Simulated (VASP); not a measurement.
Set up this calculation in VASP 6.6.1, as the native input.

* Task: single point
* Functional: PBEsol
* Dispersion: D3(BJ)
* Potentials or basis: VASP PAW PBE potentials, release 64 (C)
* Cutoff: 520 eV
* k mesh: 18 × 18 × 1
* Occupations: gaussian, width 0.03 eV
* Spin: no spin polarisation
* Dipole correction: yes
* Further INCAR settings: ALGO = Normal; EDIFF = 1e-06; NBANDS = 11; NELMDL = -8

The structure of C lies in POSCAR:

```
C
1.0
    2.4583702632      0.0000000000      0.0000000000
   -1.2291851316      2.1290110998      0.0000000000
    0.0000000000      0.0000000000     23.8000000000
C
2
Direct
    0.3333333333      0.6666666667      0.2941176471
    0.6666666667      0.3333333333      0.2941176471
```

One way to write it, as run:

INCAR

```
ALGO = Normal ; DIPOL = 0.5 0.5 0.294
EDIFF = 1E-6 ; ENCUT = 520
GGA = PS ; GGA_COMPAT = F
IDIPOL = 3 ; ISIF = 2
ISMEAR = 0 ; IVDW = 12
LASPH = T ; LCHARG = F
LDIPOL = T ; LREAL = F
LWAVE = F ; NBANDS = 11
NELM = 120 ; NELMDL = -8
PREC = Accurate ; SIGMA = 0.03
```

KPOINTS

```
k-points
0
Gamma
  18 18 1
```

Potentials or basis: VASP PAW PBE potentials, release 64 (C).

The run is started by

```bash
$ cat potpaw_PBE.64/C/POTCAR > POTCAR
$ mpirun -np 1 vasp_std > vasp.out
```

Results of the run:

```json
{"Band gap on the k mesh": "zero (filled and empty bands touch)", "Dispersion energy per atom": "-0.049 eV"}
```

It took 76 s on 1 thread of Intel Xeon 8481C (shared host), peak memory 0.24 GiB.
